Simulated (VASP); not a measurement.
Write the native input for VASP 6.6.1 that does the following.

```yaml
Task: relaxation of cell and atoms
Functional: PBE
Potentials_or_basis: VASP PAW PBE potentials, release 64 (Mg, S)
Cutoff: 600 eV
k_mesh: 4 × 4 × 3
Occupations: gaussian, width 0.2 eV
Spin: no spin polarisation
Dipole_correction: no
Further_INCAR_settings: ALGO = Normal; EDIFF = 1e-07; IBRION = 2; EDIFFG = -0.08; NSW = 36; ISIF = 3
```

The structure of Mg4S lies in POSCAR:

```
Mg4S
1.0
    4.3161829500      0.0000000000      0.0000000000
   -2.1580914800      3.7379240800      0.0000000000
    0.0000000000      0.0000000000      5.5092014700
Mg S
4 1
Direct
    0.5000000000      0.0000000000      0.5000000000
    0.0000000000      0.5000000000      0.5000000000
    0.5000000000      0.5000000000      0.5000000000
    0.0000000000      0.0000000000      0.0000000000
    0.0000000000      0.0000000000      0.5000000000
```

The cell was generated, and may not be a known phase.

These files were run (other wordings do the same):

INCAR

```
SYSTEM = Mg4S
  PREC = Accurate
  ENCUT = 600
  EDIFF = 1E-7
  ISMEAR = 0
  SIGMA = 0.2
  LREAL = .False.
  LASPH = .True.
  NELM = 120
  ALGO = Normal
  ISIF = 3
  LWAVE = .False.
  LCHARG = .False.
  GGA = PE
  IBRION = 2
  NSW = 36
  EDIFFG = -0.08
  GGA_COMPAT = .False.
  NELMIN = 4
```

KPOINTS

```
regular mesh
0
Gamma
  4 4 3
  0 0 0
```

Potentials or basis: VASP PAW PBE potentials, release 64 (Mg, S).

Run with:

```sh
$ cat potpaw_PBE.64/Mg/POTCAR potpaw_PBE.64/S/POTCAR > POTCAR
$ mpirun -np 1 vasp_std > vasp.out
```

Results of the run:

```yaml
Relaxed_volume: 28.82 Å³/atom
Relaxed_cell: a = 5.814 Å, b = 5.814 Å, c = 4.922 Å, α = 90.00°, β = 90.00°, γ = 120.00°
Space_group_after_relaxing_to_0.1_Å: P6/mmm (No. 191)
Energy_gained_by_relaxing: 2295.7 meV/atom
Ionic_steps: 12
Pressure_after_relaxing: 0.0 GPa
Band_gap_on_the_k_mesh: 0.27 eV (least direct gap 0.52 eV)
```

Caveat: the k points lie up to 0.43 Å⁻¹ apart in the final cell; the volume moved by over 15 % at a fixed basis, so the end points are rough.

Wall time 2.5 min on 1 thread of Intel(R) Xeon(R) Processor (Emerald Rapids), on a shared host, peak memory 0.24 GiB.
